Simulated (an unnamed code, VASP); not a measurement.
**K: VASP beside the unnamed code**

```
K
1.0
     4.65494    0.00000    0.00000
    -2.32747    4.03130    0.00000
     0.00000    0.00000    7.60152
K
2
Direct
  0.33333 0.66667 0.25000
  0.66667 0.33333 0.75000
```

Alike in both runs: task relaxation of cell and atoms; functional LDA; k mesh 8 × 8 × 4; occupations fermi-dirac, width 0.1 eV; no spin polarisation.

```csv
,VASP,unnamed code
version,VASP 6.6.1,unnamed code
potentials or method,"VASP PAW LDA potentials, release 64 (K_sv), cutoff 600 eV","plane waves (420 eV) with PAW, scalar-relativistic"
valence electrons in the cell,18,18
```

|  | VASP | unnamed code | unnamed code less VASP |
| --- | --- | --- | --- |
| relaxed volume (Å³/atom) | 64.68 | 64.67 | -0.013 |
| relaxed cell length with the largest relative difference (Å) | 7.349 | 7.343 | -0.0053 |

LDA's correlation is that of Perdew and Zunger in VASP and of Perdew and Wang (1992) in the unnamed code.
